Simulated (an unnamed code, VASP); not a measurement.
# TiN: VASP beside the unnamed code

```xyz
12
Lattice="2.9967 0.0000 0.0000 0.0000 2.9967 0.0000 0.0000 0.0000 26.5950" Properties=species:S:1:pos:R:3 pbc="T T T"
Ti    0.0000    0.0000    8.0000
Ti    1.4984    1.4984   10.1190
Ti    2.9967    0.0000   12.2380
Ti    1.4984    1.4984   14.3570
Ti    2.9967    0.0000   16.4760
Ti    1.4984    1.4984   18.5950
N     1.4984    1.4984    8.0000
N     2.9967    0.0000   10.1190
N     1.4984    1.4984   12.2380
N     2.9967    0.0000   14.3570
N     1.4984    1.4984   16.4760
N     0.0000    0.0000   18.5950
```

Alike in both runs: task single point; functional r2SCAN; k mesh 6 × 6 × 1; occupations methfessel-paxton of order 1, width 0.1 eV; no spin polarisation.

|  | VASP | unnamed code |
| --- | --- | --- |
| version | VASP 6.6.1 | unnamed code |
| potentials or method | VASP PAW PBE potentials, release 64 (Ti_sv, N), cutoff 520 eV | plane waves, PAW |
| valence electrons in the cell | 102 | 102 |

|  | VASP | unnamed code | unnamed code less VASP |
| --- | --- | --- | --- |
| gap on the k mesh at the Fermi level (eV) | none | none | - |
| rms of the force components (eV/Å) | 0.619 | 0.635 | +0.0152 |

VASP's potentials were made for PBE, not for r2SCAN. A gap of «none» marks a metal or a gap that the smearing closes. The unnamed code's warnings: xc potential rough in thin density.
